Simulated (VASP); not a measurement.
# Si21H8F2 in VASP: notebook

Runs on Si21H8F2. Level: PBE. Tasks: single point.

Everything below comes from runs of VASP 6.6.1. Logs are shortened: lines on timing, memory, paths and dates and some standing lists are left out, and cuts for length are marked.

## 1. The cell of the first run

The cell holds a slab with vacuum, 31 atoms: a = 7.679 Å, b = 7.679 Å, c = 18.256 Å, α = 90.00°, β = 90.00°, γ = 90.00°.

## 2. Single point, PBE

Input file INCAR:

```
SYSTEM = Si21H8F2
ALGO = Normal ; EDIFF = 1E-6
ENCUT = 520 ; GGA = PE
GGA_COMPAT = .False. ; ISIF = 2
ISMEAR = 0 ; LASPH = .True.
LCHARG = .False. ; LREAL = Auto
LWAVE = .False. ; NBANDS = 74
NELM = 120 ; NELMDL = -8
PREC = Accurate ; SIGMA = 0.05
```

Input file KPOINTS:

```
k-points
0
Gamma
  2 2 1
  0 0 0
```

Input file POSCAR:

```
Si21H8F2
1.0
    7.6791800000      0.0000000000      0.0000000000
    0.0000000000      7.6791800000      0.0000000000
    0.0000000000      0.0000000000     18.2555000000
H Si F
8 21 2
Direct
    0.4093920184      0.0000000000      0.0547780121
    0.0906079816      0.0000000000      0.0547780121
    0.9093920184      0.0000000000      0.0547780121
    0.5906079816      0.0000000000      0.0547780121
    0.4093920184      0.5000000000      0.0547780121
    0.0906079816      0.5000000000      0.0547780121
    0.9093920184      0.5000000000      0.0547780121
    0.5906079816      0.5000000000      0.0547780121
    0.2500000000      0.0000000000      0.1021883816
    0.7500000000      0.0000000000      0.1021883816
    0.2500000000      0.5000000000      0.1021883816
    0.7500000000      0.5000000000      0.1021883816
    0.2491143586      0.2502845356      0.1726926132
    0.7622796965      0.2490855794      0.1734694750
    0.2449966012      0.7512339859      0.1794941251
    0.7512514357      0.7500888116      0.1788328997
    0.0085889379      0.2607784946      0.2528356934
    0.5047230303      0.2389828081      0.2386688395
   -0.0036859404      0.7538881756      0.2601683328
    0.4984965843      0.7524227847      0.2524885651
   -0.0277705432      0.0136812785      0.3325618581
    0.5120730338      0.0093026860      0.3247802032
   -0.0070796622      0.4991848088      0.3376737422
    0.4998816280      0.4819660432      0.3114761031
    0.2444971989      0.1131038731      0.3650189806
    0.7344793324      0.0815717303      0.4125925338
    0.2657947854      0.4159015676      0.3920305114
    0.7249021380      0.3982518967      0.3931952562
    0.5009705463      0.5043951307      0.4732373257
    0.4901074073      0.7154416227      0.4713555367
    0.4946766452      0.4564889741      0.5591048177
```

Potentials or basis: VASP PAW PBE potentials, release 64 (H, Si, F).

Run with:

```bash
$ cat potpaw_PBE.64/H/POTCAR potpaw_PBE.64/Si/POTCAR potpaw_PBE.64/F/POTCAR > POTCAR
$ mpirun -np 1 vasp_std > vasp.out
```

OUTCAR:

```text
SYSTEM = Si21H8F2
   EDIFF = 1E-6
   ENCUT = 520
   GGA = PE
   ISIF = 2
   ISMEAR = 0
   LASPH = .True.
   LREAL = Auto
   NELM = 120
   NELMDL = -8
   PREC = Accurate

 ion  position               nearest neighbor table
   1  0.409  0.000  0.055-   9 1.50
   2  0.091  0.000  0.055-   9 1.50
   3  0.909  0.000  0.055-  10 1.50
   4  0.591  0.000  0.055-  10 1.50
   5  0.409  0.500  0.055-  11 1.50
   6  0.091  0.500  0.055-  11 1.50
   7  0.909  0.500  0.055-  12 1.50
   8  0.591  0.500  0.055-  12 1.50
   9  0.250  0.000  0.102-   1 1.50   2 1.50  13 2.31  15 2.38
  10  0.750  0.000  0.102-   3 1.50   4 1.50  14 2.32  16 2.38
  11  0.250  0.500  0.102-   5 1.50   6 1.50  13 2.31  15 2.39
  12  0.750  0.500  0.102-   7 1.50   8 1.50  14 2.33  16 2.38
  13  0.249  0.250  0.173-  18 2.30  11 2.31   9 2.31  17 2.36
  14  0.762  0.249  0.173-  18 2.31  10 2.32  12 2.33  17 2.38
  15  0.245  0.751  0.179-  20 2.36   9 2.38  11 2.39  19 2.41
  16  0.751  0.750  0.179-  20 2.36  10 2.38  12 2.38  19 2.40
  17  0.009  0.261  0.253-  13 2.36  14 2.38  23 2.40  21 2.41  25 2.96
  18  0.505  0.239  0.239-  24 2.29  13 2.30  14 2.31  22 2.36
  19  0.996  0.754  0.260-  16 2.40  21 2.40  15 2.41  23 2.41
  20  0.498  0.752  0.252-  24 2.34  15 2.36  16 2.36  22 2.38
  21  0.972  0.014  0.333-  25 2.30  26 2.40  19 2.40  17 2.41
  22  0.512  0.009  0.325-  25 2.32  18 2.36  20 2.38  26 2.41
  23  0.993  0.499  0.338-  17 2.40  27 2.41  19 2.41  28 2.42
  24  0.500  0.482  0.311-  18 2.29  20 2.34  28 2.37  27 2.38  29 2.96
  25  0.244  0.113  0.365-  21 2.30  22 2.32  27 2.38  17 2.96
  26  0.734  0.082  0.413-  21 2.40  22 2.41  28 2.46
  27  0.266  0.416  0.392-  24 2.38  25 2.38  23 2.41  29 2.43
  28  0.725  0.398  0.393-  24 2.37  29 2.40  23 2.42  26 2.46
  29  0.501  0.504  0.473-  31 1.61  30 1.62  28 2.40  27 2.43  24 2.96
  30  0.490  0.715  0.471-  29 1.62
  31  0.495  0.456  0.559-  29 1.61

  LATTYP: Found a simple tetragonal cell.
 ALAT       =     7.6791800000
 C/A-ratio  =     2.3772720525

  Lattice vectors:

 A1 = (   7.6791800000,   0.0000000000,   0.0000000000)
 A2 = (   0.0000000000,   7.6791800000,   0.0000000000)
 A3 = (   0.0000000000,   0.0000000000,  18.2555000000)

Analysis of symmetry for initial positions (statically):
=====================================================================
 Subroutine PRICEL returns:
 Original cell was already a primitive cell.

 Routine SETGRP: Setting up the symmetry group for a
 simple tetragonal supercell.

 Subroutine GETGRP returns: Found  1 space group operations
 (whereof  1 operations were pure point group operations)
 out of a pool of 16 trial point group operations.

The static configuration has the point symmetry C_1 .

Analysis of symmetry for dynamics (positions and initial velocities):
=====================================================================
 Subroutine PRICEL returns:
 Original cell was already a primitive cell.

 Routine SETGRP: Setting up the symmetry group for a
 simple tetragonal supercell.

 Subroutine GETGRP returns: Found  1 space group operations
 (whereof  1 operations were pure point group operations)
 out of a pool of 16 trial point group operations.

The dynamic configuration has the point symmetry C_1 .

 Subroutine INISYM returns: Found  1 space group operations
 (whereof  1 operations are pure point group operations),
 and found     1 'primitive' translations

----------------------------------------------------------------------------------------

                                     Primitive cell

  volume of cell :    1076.5233

  direct lattice vectors                    reciprocal lattice vectors
     7.679180000  0.000000000  0.000000000     0.130222237  0.000000000  0.000000000
     0.000000000  7.679180000  0.000000000     0.000000000  0.130222237  0.000000000
     0.000000000  0.000000000 18.255500000     0.000000000  0.000000000  0.054778012

  length of vectors
     7.679180000  7.679180000 18.255500000     0.130222237  0.130222237  0.054778012

  position of ions in fractional coordinates (direct lattice)
     0.409392018  0.000000000  0.054778012
     0.090607982  0.000000000  0.054778012
     0.909392018  0.000000000  0.054778012
     0.590607982  0.000000000  0.054778012
     0.409392018  0.500000000  0.054778012
     0.090607982  0.500000000  0.054778012
[... 23 lines left out ...]
     0.490107407  0.715441623  0.471355537
     0.494676645  0.456488974  0.559104818

  ion indices of the primitive-cell ions
   primitive index   ion index
                 1           1
                 2           2
                 3           3
                 4           4
                 5           5
                 6           6
[... 23 lines left out ...]
                30          30
                31          31

----------------------------------------------------------------------------------------

 KPOINTS: k-points

Automatic generation of k-mesh.
 Grid dimensions read from file:
 generate k-points for:    2    2    1

 Generating k-lattice:

  Cartesian coordinates                     Fractional coordinates (reciprocal lattice)
     0.065111119  0.000000000  0.000000000     0.500000000  0.000000000  0.000000000
     0.000000000  0.065111119  0.000000000     0.000000000  0.500000000  0.000000000
     0.000000000  0.000000000  0.054778012     0.000000000  0.000000000  1.000000000

  Length of vectors
     0.065111119  0.065111119  0.054778012

  Shift w.r.t. Gamma in fractional coordinates (k-lattice)
     0.000000000  0.000000000  0.000000000

 Subroutine IBZKPT returns following result:
 ===========================================

 Found      4 irreducible k-points:

 Following reciprocal coordinates:
            Coordinates               Weight
  0.000000  0.000000  0.000000      1.000000
  0.500000  0.000000  0.000000      1.000000
  0.000000  0.500000  0.000000      1.000000
  0.500000  0.500000  0.000000      1.000000
   k-points           NKPTS =      4   k-points in BZ     NKDIM =      4   number of bands    NBANDS=     74
   number of dos      NEDOS =    301   number of ions     NIONS =     31
   total plane-waves  NPLWV = 504000
   dimension x,y,z NGX =    60 NGY =   60 NGZ =  140
   dimension x,y,z NGXF=   120 NGYF=  120 NGZF=  280
   ions per type =               8  21   2
   NGX,Y,Z   is equivalent  to a cutoff of  12.99, 12.99, 12.75 a.u.
   NGXF,Y,Z  is equivalent  to a cutoff of  25.98, 25.98, 25.50 a.u.
 SYSTEM =  Si21H8F2
   PREC   = accura    normal or accurate (medium, high low for compatibility)
   ISTART =      0    job   : 0-new  1-cont  2-samecut
   ICHARG =      2    charge: 1-file 2-atom 10-const
   ISPIN  =      1    spin polarized calculation?
   LNONCOLLINEAR =      F non collinear calculations
   LSORBIT =      F    spin-orbit coupling
   LASPH  =      T    aspherical Exc in radial PAW
   ENCUT  =  520.0 eV  38.22 Ry    6.18 a.u.  14.28 14.28 33.94*2*pi/ulx,y,z
   NELM   =    120;   NELMIN=  2; NELMDL= -8     # of ELM steps
   EDIFF  = 0.1E-05   stopping-criterion for ELM
   LREAL  =      T    real-space projection
   EDIFFG = 0.1E-04   stopping-criterion for IOM
   NSW    =      0    number of steps for IOM
   IBRION =     -1    ionic relax: 0-MD 1-quasi-New 2-CG
   NFREE  =      0    steps in history (QN), initial steepest desc. (CG)
   ISIF   =      2    stress and relaxation
   ISYM   =      2    0-nonsym 1-usesym 2-fastsym
   POTIM  = 0.5000    time-step for ionic-motion
   TEBEG  =    0.0;   TEEND  =   0.0 temperature during run
   PSTRESS=    0.0 pullay stress
   NELECT =     106.0000    total number of electrons
   NUPDOWN=      -1.0000    fix difference up-down
   EMIN   =  10.00;   EMAX   =-10.00  energy-range for DOS
   EFERMI =   0.00;   METHOD = LEGACY
   ISMEAR =     0;   SIGMA  =   0.05  broadening in eV -4-tet -1-fermi 0-gaus
   EFERMI_NEDOS =   21; number of points for ismear=-14 and -15
   IALGO  =     38    algorithm
   IMIX   =      4    mixing-type and parameters
     AMIX     =   0.40;   BMIX     =  1.00
     AMIX_MAG =   1.60;   BMIX_MAG =  1.00
  volume/ion in A,a.u.               =      34.73       234.35
  Fermi-wavevector in a.u.,A,eV,Ry     =   0.755966  1.428569  7.775522  0.571485
  Thomas-Fermi vector in A             =   1.853980
   LORBIT       =      0    0 simple, 1 ext, 2 COOP (PROOUT), +10 PAW based schemes
   GGA     = PE    functional components
   LHFCALC =     F    Hartree Fock is set to
   AEXX    =    0.0000 exact exchange contribution
   IVDW    =     0    specifies the selected vdW correction
   LEPSILON=     F    determine dielectric tensor
   LRPA    =     F    only Hartree local field effects (RPA)
 non-spin polarized calculation
 Gauss-broadening in eV      SIGMA  =   0.05
  energy-cutoff  :      520.00
  volume of cell :     1076.52
 maximum number of plane-waves:     29043
 NGX is ok and might be reduce to    60

 number of electron     106.0000003 magnetization

 Free energy of the ion-electron system (eV)
  ---------------------------------------------------
  ext. energy  EPLUGINS =         0.00000000
  ---------------------------------------------------
  free energy    TOTEN  =      -145.41652942 eV

  energy without entropy =     -145.41652942  energy(sigma->0) =     -145.41652942

 E-fermi :  -0.3443     XC(G=0):  -4.8799

 val. band max:       -0.5331832043   @ k =   0.5000   0.5000   0.0000
 cond. band min:      -0.1553577488   @ k =   0.0000   0.0000   0.0000
 fundamental gap:      0.3778254555
 Fermi energy:        -0.3442804801

 k-point     1 :       0.0000    0.0000    0.0000
  band No.  band energies     occupation
      1     -25.7643      2.00000
      2     -25.2877      2.00000
      3     -12.1378      2.00000
      4     -11.0804      2.00000
      5     -10.4357      2.00000
      6     -10.1922      2.00000
[... 57 lines left out ...]
     64       2.0271      0.00000
     65       2.0988      0.00000

 k-point     2 :       0.5000    0.0000    0.0000
  band No.  band energies     occupation
      1     -25.7643      2.00000
      2     -25.2876      2.00000
      3     -11.7135      2.00000
      4     -11.4931      2.00000
      5     -10.7295      2.00000
      6     -10.4904      2.00000
[... 57 lines left out ...]
     64       2.2529      0.00000
     65       2.3685      0.00000

 k-point     3 :       0.0000    0.5000    0.0000
  band No.  band energies     occupation
      1     -25.7643      2.00000
      2     -25.2876      2.00000
      3     -11.8849      2.00000
      4     -11.2760      2.00000
      5     -10.8005      2.00000
      6     -10.2618      2.00000
[... 57 lines left out ...]
     64       2.3480      0.00000
     65       2.4686      0.00000

 k-point     4 :       0.5000    0.5000    0.0000
  band No.  band energies     occupation
      1     -25.7644      2.00000
      2     -25.2877      2.00000
      3     -11.4982      2.00000
      4     -11.1735      2.00000
      5     -10.8162      2.00000
      6     -10.7014      2.00000
[... 57 lines left out ...]
     64       2.8407      0.00000
     65       2.8960      0.00000
 [bands above 65 left out]

------------------------ aborting loop because EDIFF is reached ----------------------------------------

  FORCE on cell =-STRESS in cart. coord.  units (eV):
  Direction    XX          YY          ZZ          XY          YZ          ZX
  --------------------------------------------------------------------------------------
  -------------------------------------------------------------------------------------
  Total       11.5064726      1.8848814      0.8382273      0.6119735     -0.5731484     -0.3557802
  in kB       17.1249520      2.8052475      1.2475241      0.9107932     -0.8530102     -0.5295036
  external PRESSURE =       7.0592412 kB  Pullay stress =       0.0000000 kB

 VOLUME and BASIS-vectors are now :
 -----------------------------------------------------------------------------
  energy-cutoff  :      520.00
  volume of cell :     1076.52
      direct lattice vectors                 reciprocal lattice vectors
     7.679180000  0.000000000  0.000000000     0.130222237  0.000000000  0.000000000
     0.000000000  7.679180000  0.000000000     0.000000000  0.130222237  0.000000000
     0.000000000  0.000000000 18.255500000     0.000000000  0.000000000  0.054778012

 POSITION                                       TOTAL-FORCE (eV/Angst)
 -----------------------------------------------------------------------------------
      3.14379      0.00000      1.00000        -0.623755     -0.056896      0.057543
      0.69580      0.00000      1.00000         0.643301     -0.106358     -0.070865
      6.98338      0.00000      1.00000        -0.649483     -0.149980     -0.086017
      4.53539      0.00000      1.00000         0.606716      0.008936      0.076955
      3.14379      3.83959      1.00000        -0.620928      0.129452      0.017327
      0.69580      3.83959      1.00000         0.640684      0.077231     -0.022253
[... 23 lines left out ...]
      3.76362      5.49401      8.60483        -0.020074      0.184004      0.028594
      3.79871      3.50546     10.20674        -0.014096     -0.089312      0.211244
 -----------------------------------------------------------------------------------
    total drift:                               -0.009164      0.007969      0.007463

  FREE ENERGIE OF THE ION-ELECTRON SYSTEM (eV)
  ---------------------------------------------------
  free  energy   TOTEN  =      -145.4165294244 eV

  energy  without entropy=     -145.4165294155  energy(sigma->0) =     -145.41652942
```

Run time: 24 min. Hardware: 1 thread of Oxide Virtual Turin-like, shared host; peak memory 0.98 GiB.

Results:

* Free energy: -145.4165 eV
* Largest force: 0.672 eV/Å
* Band gap on the k mesh: 0.38 eV (least direct gap 0.69 eV)

Forces in eV/Å, atoms in the order of the input:
```
H   -0.624 -0.057  0.058
H    0.643 -0.106 -0.071
H   -0.649 -0.150 -0.086
H    0.607  0.009  0.077
H   -0.621  0.129  0.017
H    0.641  0.077 -0.022
H   -0.653  0.114 -0.050
H    0.604 -0.005  0.054
Si  -0.441 -0.250 -0.062
Si   0.456 -0.257 -0.071
Si  -0.161  0.323 -0.014
Si   0.267  0.202  0.035
Si   0.009 -0.001  0.000
Si   0.002 -0.001  0.001
Si  -0.002  0.000  0.006
Si  -0.008  0.000  0.002
Si   0.007 -0.001  0.002
Si   0.006  0.014  0.002
Si  -0.004  0.007  0.006
Si  -0.001  0.006  0.011
Si  -0.022  0.009  0.009
Si   0.004  0.018  0.001
Si  -0.007  0.004  0.006
Si  -0.001  0.005  0.005
Si  -0.014  0.001 -0.023
Si  -0.010 -0.019  0.045
Si   0.002  0.003  0.000
Si  -0.006 -0.011  0.008
Si   0.013 -0.160 -0.183
F   -0.020  0.184  0.029
F   -0.014 -0.089  0.211
```

Caveat: there is no dipole correction, which matters where the two faces differ.

## 3. Single point, PBE

Input file INCAR:

```
SYSTEM = Si21H8F2
  PREC = Accurate
  ENCUT = 520
  EDIFF = 1E-6
  ISMEAR = 0
  SIGMA = 0.05
  LREAL = Auto
  LASPH = .TRUE.
  NELM = 120
  ALGO = Normal
  ISIF = 2
  LWAVE = .FALSE.
  LCHARG = .FALSE.
  GGA = PE
  NBANDS = 74
  GGA_COMPAT = .FALSE.
  NELMDL = -8
```

Input file KPOINTS:

```
regular mesh
0
G
  2 2 1
  0 0 0
```

Input file POSCAR:

```
Si21H8F2
1.0
    7.6791800000      0.0000000000      0.0000000000
    0.0000000000      7.6791800000      0.0000000000
    0.0000000000      0.0000000000     18.2555000000
H Si F
8 21 2
Direct
    0.4093920184      0.0000000000      0.0547780121
    0.0906079816      0.0000000000      0.0547780121
    0.9093920184      0.0000000000      0.0547780121
    0.5906079816      0.0000000000      0.0547780121
    0.4093920184      0.5000000000      0.0547780121
    0.0906079816      0.5000000000      0.0547780121
    0.9093920184      0.5000000000      0.0547780121
    0.5906079816      0.5000000000      0.0547780121
    0.2500000000      0.0000000000      0.1021883816
    0.7500000000      0.0000000000      0.1021883816
    0.2500000000      0.5000000000      0.1021883816
    0.7500000000      0.5000000000      0.1021883816
    0.2453873981      0.2497745853      0.1726461614
    0.7564897554      0.2489023568      0.1735016296
    0.2459691009      0.7506195974      0.1782003780
    0.7533357728      0.7500453173      0.1781332201
    0.0033541342      0.2581434476      0.2510202405
    0.4997882586      0.2291830638      0.2386829723
   -0.0004047307      0.7499302009      0.2585676645
    0.4994970817      0.7463578142      0.2502414067
   -0.0095027073      0.0109184835      0.3288701487
    0.5089128006     -0.0017958949      0.3241726055
   -0.0022400829      0.4964089916      0.3354483306
    0.5000628973      0.4765542675      0.3084854427
    0.2541120276      0.1099402540      0.3716963655
    0.7434787308      0.0941183824      0.3960757032
    0.2694378827      0.4152641298      0.3908382131
    0.7279287632      0.4071831888      0.3900983265
    0.5023869736      0.5159139387      0.4687286571
    0.4977181157      0.7263021573      0.4587929665
    0.5000545631      0.4885866720      0.5561555696
```

Potentials or basis: VASP PAW PBE potentials, release 64 (H, Si, F).

Run with:

```bash
$ cat potpaw_PBE.64/H/POTCAR potpaw_PBE.64/Si/POTCAR potpaw_PBE.64/F/POTCAR > POTCAR
$ mpirun -np 1 vasp_std > vasp.out
```

It took 26 min on 1 thread of Oxide Virtual Turin-like, shared host; peak memory 0.98 GiB.

Results (log left out):

```
Free energy            : -145.2278 eV
Largest force          : 0.665 eV/Å
Band gap on the k mesh : 0.01 eV (least direct gap 0.39 eV)
```

Forces on the atoms (eV/Å):
```
H   -0.624 -0.054  0.062
H    0.644 -0.137 -0.090
H   -0.641 -0.140 -0.085
H    0.617 -0.037  0.069
H   -0.631  0.116  0.009
H    0.648  0.080 -0.032
H   -0.649  0.069 -0.034
H    0.618  0.061  0.031
Si  -0.454 -0.166 -0.188
Si   0.453 -0.171 -0.156
Si  -0.111  0.190 -0.121
Si   0.162  0.119 -0.047
Si  -0.014  0.012 -0.034
Si   0.026  0.007 -0.018
Si   0.003  0.003  0.007
Si  -0.006 -0.004  0.006
Si   0.021  0.023  0.010
Si  -0.004  0.103 -0.060
Si  -0.001  0.031  0.013
Si  -0.007  0.033  0.030
Si  -0.063  0.042  0.027
Si   0.060  0.140 -0.080
Si  -0.021  0.023  0.021
Si   0.004  0.034  0.035
Si  -0.018 -0.037  0.005
Si   0.003 -0.143  0.431
Si  -0.014 -0.006  0.032
Si  -0.006 -0.067  0.017
Si   0.042 -0.205 -0.159
F   -0.032  0.172  0.058
F   -0.010 -0.090  0.240
```

Levels at points of the mesh, in eV from the valence-band top:
```tsv
k point	band 49	band 50	band 51	band 52	band 53	band 54	band 55	band 56	band 57	band 58
(0.00, 0.00, 0.00)	-1.34	-1.23	-1.18	-0.94	-0.46	0.01	0.56	0.81	1.01	1.18
(0.50, 0.00, 0.00)	-1.53	-1.22	-1.18	-1.04	-0.18	0.23	1.06	1.41	1.43	1.63
(0.00, 0.50, 0.00)	-1.65	-1.54	-1.00	-0.83	-0.30	0.09	0.83	1.34	1.43	1.52
(0.50, 0.50, 0.00)	-1.85	-1.83	-1.48	-1.13	0.00	0.40	1.10	1.43	1.61	1.74
```

Caveat: there is no dipole correction, which matters where the two faces differ.
